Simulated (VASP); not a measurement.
ZnO:

```xyz
4
Lattice="3.3130 0.0000 0.0000 -1.6565 2.8692 0.0000 0.0000 0.0000 5.3078" Properties=species:S:1:pos:R:3 pbc="T T T"
Zn    1.6565    0.9564    0.0000
Zn    0.0000    1.9128    2.6539
O     0.0000    1.9128    4.6656
O     1.6565    0.9564    2.0117
```

Base run:

* Program: VASP 6.6.1
* Functional: RPBE
* Dispersion: D3(BJ)
* Potentials or basis: VASP PAW PBE potentials, release 64 (Zn, O)
* Cutoff: 520 eV
* k mesh: 9 × 9 × 5
* Occupations: fermi-dirac, width 0.05 eV
* Spin: no spin polarisation

Its results: band gap on the k mesh 0.80 eV; pressure -11.1 GPa; largest force 0.072 eV/Å.

Q: The run is repeated on the same cell with these changes: functional from RPBE to PBE exchange alone; dispersion from D3(BJ) to none. What comes out?

A: Band gap on the k mesh 0.81 eV; pressure 12.1 GPa; largest force 0.061 eV/Å.

Several settings changed at once.

Caveats: the cell stands under tension (at least some runs); semilocal functionals underestimate gaps, and a narrow one can read as zero (at least some runs); the PAW data sets were made with another functional, which shifts forces and pressure a little (at least some runs); the cell stands under pressure (at least some runs).

Timing: of two timed runs behind this (inputs of 4 atoms), the shorter needed 25 s of wall time and the longer 27 s, on one MPI rank of Intel Xeon 6975P-C (Granite Rapids). Among them: RPBE+D3(BJ) single point, 25 s. Launch command: `mpirun -np 1 vasp_std > vasp.out`. The hosts were shared, so the times are rough.
